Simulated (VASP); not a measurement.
# Ge in VASP: notebook

Ge is run at these levels: PBE+D3(BJ); tasks: single point.

All numbers are computed with VASP 6.6.1; they aren't measurements. Logs are shortened: lines on timing, memory, paths and dates and some standing lists are left out, and cuts for length are marked.

## 1. The cell of the first run

The cell holds a slab with vacuum, 2 atoms: a = 4.023 Å, b = 4.023 Å, c = 18.869 Å, α = 90.00°, β = 90.00°, γ = 120.00°.

## 2. Single point, PBE+D3(BJ)

The input, INCAR:

```
PREC = Accurate
ENCUT = 410
EDIFF = 1E-6
ISMEAR = 0
SIGMA = 0.1
LREAL = False
LASPH = True
NELM = 120
ALGO = Normal
ISIF = 2
LWAVE = False
LCHARG = False
LDIPOL = True
IDIPOL = 3
DIPOL = 0.5 0.5 0.257
GGA = PE
IVDW = 12
NBANDS = 21
GGA_COMPAT = False
NELMDL = -8
```

The input, KPOINTS:

```
Automatic mesh
0
Gamma
  9 9 1
```

The input, POSCAR:

```
Ge
1.0
    4.0226895311      0.0000000000      0.0000000000
   -2.0113447656      3.4837513255      0.0000000000
    0.0000000000      0.0000000000     18.8685220517
Ge
2
Direct
    0.3333333333      0.6666666667      0.2747571332
    0.6666666667      0.3333333333      0.2384924472
```

Potentials or basis: VASP PAW PBE potentials, release 64 (Ge_d).

Run with:

```bash
$ cat potpaw_PBE.64/Ge_d/POTCAR > POTCAR
$ mpirun -np 1 vasp_std > vasp.out
```

OUTCAR:

```text
PREC = Accurate
   ENCUT = 410
   EDIFF = 1E-6
   ISMEAR = 0
   LREAL = False
   LASPH = True
   NELM = 120
   ISIF = 2
   GGA = PE
   IVDW = 12
   NELMDL = -8
 IVDW          = 12

 ion  position               nearest neighbor table
   1  0.333  0.667  0.275-   2 2.42   2 2.42   2 2.42
   2  0.667  0.333  0.238-   1 2.42   1 2.42   1 2.42

  LATTYP: Found a hexagonal cell.
 ALAT       =     4.0226895311
 C/A-ratio  =     4.6905240650

  Lattice vectors:

 A1 = (   4.0226895311,   0.0000000000,   0.0000000000)
 A2 = (  -2.0113447656,   3.4837513255,   0.0000000000)
 A3 = (   0.0000000000,   0.0000000000,  18.8685220517)

Analysis of symmetry for initial positions (statically):
=====================================================================
 Subroutine PRICEL returns:
 Original cell was already a primitive cell.

 Routine SETGRP: Setting up the symmetry group for a
 hexagonal supercell.

 Subroutine GETGRP returns: Found 12 space group operations
 (whereof  6 operations were pure point group operations)
 out of a pool of 24 trial point group operations.

The static configuration has the point symmetry C_3v.
 The point group associated with its full space group is D_3d.

Analysis of symmetry for dynamics (positions and initial velocities):
=====================================================================
 Subroutine PRICEL returns:
 Original cell was already a primitive cell.

 Routine SETGRP: Setting up the symmetry group for a
 hexagonal supercell.

 Subroutine GETGRP returns: Found 12 space group operations
 (whereof  6 operations were pure point group operations)
 out of a pool of 24 trial point group operations.

The dynamic configuration has the point symmetry C_3v.
 The point group associated with its full space group is D_3d.

 Subroutine INISYM returns: Found 12 space group operations
 (whereof  6 operations are pure point group operations),
 and found     1 'primitive' translations

----------------------------------------------------------------------------------------

                                     Primitive cell

  volume of cell :     264.4244

  direct lattice vectors                    reciprocal lattice vectors
     4.022689531  0.000000000  0.000000000     0.248589903  0.143523447  0.000000000
    -2.011344766  3.483751326  0.000000000     0.000000000  0.287046895  0.000000000
     0.000000000  0.000000000 18.868522052     0.000000000  0.000000000  0.052998322

  length of vectors
[... 72 lines left out ...]
   NSW    =      0    number of steps for IOM
   IBRION =     -1    ionic relax: 0-MD 1-quasi-New 2-CG
   NFREE  =      0    steps in history (QN), initial steepest desc. (CG)
   ISIF   =      2    stress and relaxation
   ISYM   =      2    0-nonsym 1-usesym 2-fastsym
   POTIM  = 0.5000    time-step for ionic-motion
   TEBEG  =    0.0;   TEEND  =   0.0 temperature during run
   PSTRESS=    0.0 pullay stress
   NELECT =      28.0000    total number of electrons
   NUPDOWN=      -1.0000    fix difference up-down
   EMIN   =  10.00;   EMAX   =-10.00  energy-range for DOS
   EFERMI =   0.00;   METHOD = LEGACY
   ISMEAR =     0;   SIGMA  =   0.10  broadening in eV -4-tet -1-fermi 0-gaus
   EFERMI_NEDOS =   21; number of points for ismear=-14 and -15
   IALGO  =     38    algorithm
   IMIX   =      4    mixing-type and parameters
     AMIX     =   0.40;   BMIX     =  1.00
     AMIX_MAG =   1.60;   BMIX_MAG =  1.00
  volume/ion in A,a.u.               =     132.21       892.21
  Fermi-wavevector in a.u.,A,eV,Ry     =   0.774510  1.463612  8.161668  0.599866
  Thomas-Fermi vector in A             =   1.876581
   LORBIT       =      0    0 simple, 1 ext, 2 COOP (PROOUT), +10 PAW based schemes
   GGA     = PE    functional components
   LHFCALC =     F    Hartree Fock is set to
   AEXX    =    0.0000 exact exchange contribution
   IVDW    =    12    specifies the selected vdW correction
   LEPSILON=     F    determine dielectric tensor
   LRPA    =     F    only Hartree local field effects (RPA)
 non-spin polarized calculation
 Gauss-broadening in eV      SIGMA  =   0.10
  energy-cutoff  :      410.00
  volume of cell :      264.42
 maximum number of plane-waves:      5031
 NGX is ok and might be reduce to    28

 dipolmoment           0.000000      0.000000      0.000044 electrons x Angstroem

 number of electron      28.0000024 magnetization

 dipolmoment           0.000000      0.000000     -0.000002 electrons x Angstroem

 Free energy of the ion-electron system (eV)
  ---------------------------------------------------
  ext. energy  EPLUGINS =         0.00000000
  ---------------------------------------------------
  free energy    TOTEN  =        -8.07170887 eV

  energy without entropy =       -8.06892275  energy(sigma->0) =       -8.07031581

 E-fermi :  -2.8971     XC(G=0):  -2.4271

 val. band max:       -2.8970710292   @ k =   0.3333   0.3333   0.0000
 cond. band min:      -2.8970651231   @ k =   0.3333   0.3333   0.0000
 fundamental gap:      0.0000059061
 Fermi energy:        -2.8970680762

 k-point     1 :       0.0000    0.0000    0.0000
  band No.  band energies     occupation
      1     -27.3994      2.00000
      2     -27.3994      2.00000
      3     -27.3492      2.00000
      4     -27.3492      2.00000
      5     -27.3472      2.00000
      6     -27.2787      2.00000
[... 277 lines left out ...]
     20       3.9835      0.00000
     21       4.1817      0.00000

------------------------ aborting loop because EDIFF is reached ----------------------------------------

 vacuum level on the upper side and lower side of the slab       (xc-potential included)        -0.108        -0.110

 Edisp (eV)   -0.30875

 E8    (eV) :    -0.1476

  FORCE on cell =-STRESS in cart. coord.  units (eV):
  Direction    XX          YY          ZZ          XY          YZ          ZX
  --------------------------------------------------------------------------------------
  -------------------------------------------------------------------------------------
  Total      -0.14197    -0.14197    -0.11132     0.00000     0.00000     0.00000
  in kB      -0.86020    -0.86020    -0.67448     0.00000     0.00000     0.00000
  external pressure =       -0.80 kB  Pullay stress =        0.00 kB

 VOLUME and BASIS-vectors are now :
 -----------------------------------------------------------------------------
  energy-cutoff  :      410.00
  volume of cell :      264.42
      direct lattice vectors                 reciprocal lattice vectors
     4.022689531  0.000000000  0.000000000     0.248589903  0.143523447  0.000000000
    -2.011344766  3.483751326  0.000000000     0.000000000  0.287046895  0.000000000
     0.000000000  0.000000000 18.868522052     0.000000000  0.000000000  0.052998322

 POSITION                                       TOTAL-FORCE (eV/Angst)
 -----------------------------------------------------------------------------------
     -0.00000      2.32250      5.18426        -0.000000     -0.000000      0.004031
      2.01134      1.16125      4.50000         0.000000      0.000000     -0.004031
 -----------------------------------------------------------------------------------
    total drift:                               -0.000001      0.000000      0.000245

  FREE ENERGIE OF THE ION-ELECTRON SYSTEM (eV)
  ---------------------------------------------------
  free  energy   TOTEN  =        -8.3804637735 eV

  energy  without entropy=       -8.3776776521  energy(sigma->0) =       -8.37907071

 vacuum level on the upper side and lower side of the slab         1.483         1.481
```

OSZICAR:

```text
N       E                     dE             d eps       ncg     rms          rms(c)
DAV:   1     0.157566465412E+03    0.15757E+03   -0.13398E+04   600   0.139E+03
DAV:   2     0.117564896480E+02   -0.14581E+03   -0.14228E+03   593   0.289E+02
DAV:   3    -0.733000821024E+01   -0.19086E+02   -0.19028E+02   653   0.119E+02
[... 16 lines left out ...]
DAV:  20    -0.807169022006E+01   -0.29203E-05   -0.28663E-07   428   0.872E-03    0.783E-04
DAV:  21    -0.807170523852E+01   -0.15018E-04   -0.73874E-07   451   0.476E-03    0.485E-04
DAV:  22    -0.807170737336E+01   -0.21348E-05   -0.63862E-08   462   0.199E-03    0.426E-04
DAV:  23    -0.807170872047E+01   -0.13471E-05   -0.46047E-08   425   0.147E-03    0.841E-05
DAV:  24    -0.807170887106E+01   -0.15059E-06   -0.10352E-08   379   0.115E-03
   1 F= -.83804638E+01 E0= -.83790707E+01  d E =-.278612E-02
```

stdout:

```text
POSCAR found type information on POSCAR Ge
 POSCAR found :  1 types and       2 ions
 scaLAPACK will be used
 LDA part: xc-table for (Slater+PW92), standard interpolation
 POSCAR, INCAR and KPOINTS ok, starting setup
 FFT: planning ... GRIDC
 FFT: planning ... GRID_SOFT
 FFT: planning ... GRID
 WAVECAR not read
 entering main loop
```

Wall time 92 s (1 thread of Intel Xeon (Emerald Rapids), shared host); peak memory 0.3 GiB.

What came out:

```
Free energy                : -8.3805 eV
Largest force              : 0.004 eV/Å
Band gap on the k mesh     : zero (filled and empty bands touch)
Dispersion energy per atom : -0.154 eV
```

Forces on the atoms (eV/Å):
```
Ge   0.000  0.000  0.004
Ge   0.000  0.000 -0.004
```

## 3. Single point, PBE+D3(BJ)

This run uses another cell than the first one.

The input, INCAR:

```
SYSTEM = Ge
PREC = Accurate ; ENCUT = 410
EDIFF = 1E-6 ; ISMEAR = 0
SIGMA = 0.1 ; LREAL = .FALSE.
LASPH = .TRUE. ; NELM = 120
ALGO = Normal ; ISIF = 2
LWAVE = .FALSE. ; LCHARG = .FALSE.
LDIPOL = .TRUE. ; IDIPOL = 3
DIPOL = 0.5 0.5 0.246 ; GGA = PE
IVDW = 12 ; NBANDS = 21
GGA_COMPAT = .FALSE. ; NELMDL = -8
```

The input, KPOINTS:

```
regular mesh
0
G
  9 9 1
  0 0 0
```

The input, POSCAR:

```
Ge
1.0
    4.0226895460      0.0000000000      0.0000000000
   -2.0113447730      3.4837513384      0.0000000000
    0.0000000000      0.0000000000     17.6842610184
Ge
2
Direct
    0.3333333333      0.6666666667      0.2648830513
    0.6666666667      0.3333333333      0.2261898304
```

Potentials or basis: VASP PAW PBE potentials, release 64 (Ge_d).

Run with:

```bash
$ cat potpaw_PBE.64/Ge_d/POTCAR > POTCAR
$ mpirun -np 1 vasp_std > vasp.out
```

Run time: 62 s. Hardware: 1 thread of Intel Xeon 8481C, shared host; peak memory 0.29 GiB.

The run converged. Its results:

```yaml
Free_energy: -8.3806 eV
Largest_force: 0.006 eV/Å
Band_gap_on_the_k_mesh: zero (filled and empty bands touch)
Dispersion_energy_per_atom: -0.154 eV
```

Forces on the atoms (eV/Å):
```
Ge   0.000  0.000  0.006
Ge   0.000  0.000 -0.006
```

Levels at points of the mesh, in eV from the Fermi level:
| k point | band 12 | band 13 | band 14 | band 15 | band 16 | band 17 |
| --- | --- | --- | --- | --- | --- | --- |
| (0.00, 0.00, 0.00) | -3.53 | -0.45 | -0.45 | 0.58 | 2.30 | 3.91 |
